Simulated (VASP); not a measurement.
La:

```xyz
4
Lattice="0.0000 4.9682 4.9682 4.9682 0.0000 4.9682 4.9682 4.9682 0.0000" Properties=species:S:1:pos:R:3 pbc="T T T"
La    6.2103    6.2103    6.2103
La    3.7262    3.7262    6.2103
La    3.7262    6.2103    3.7262
La    6.2103    3.7262    3.7262
```

The cell was generated, and may not be a known phase.

```yaml
Program: VASP 6.6.1
Task: relaxation of cell and atoms
Functional: PBE
Potentials_or_basis: VASP PAW PBE potentials, release 64 (La)
Cutoff: 500 eV
k_mesh: 4 × 4 × 4
Occupations: gaussian, width 0.1 eV
Spin: no spin polarisation
```

At the start: pressure -0.9 GPa; volume 61.32 Å³/atom.

Question: Where does the relaxation end?

Answer: Over 3 steps the energy falls by 14.3 meV/atom and the volume is 56.52 Å³/atom (-7.8 %); space group Fd-3m (No. 227, to 0.1 Å) before and after.

Step by step:
| step | energy change (eV) | largest force (eV/Å) | pressure (GPa) | volume (Å³) |
| --- | --- | --- | --- | --- |
| 1 | 0.0000 | 0.0000 | -0.88 | 245.27 |
| 2 | -0.0470 | 0.0000 | -0.39 | 233.56 |
| 3 | -0.0573 | 0.0000 | -0.04 | 226.09 |

Final structure:
```
La
1.0
     0.00000    4.83525    4.83525
     4.83525    0.00000    4.83525
     4.83525    4.83525    0.00000
La
4
Direct
  0.62500 0.62500 0.62500
  0.62500 0.62500 0.12500
  0.62500 0.12500 0.62500
  0.12500 0.62500 0.62500
```

Caveat: the highest band is partly filled, so the run has too few bands.

Cost: the PBE cell relaxation behind this (4 atoms in its input) took 9.6 min of wall time on one MPI rank of Intel Xeon (Emerald Rapids). Launch command: `mpirun -np 1 vasp_std > vasp.out`. The host was shared, so the time is rough.
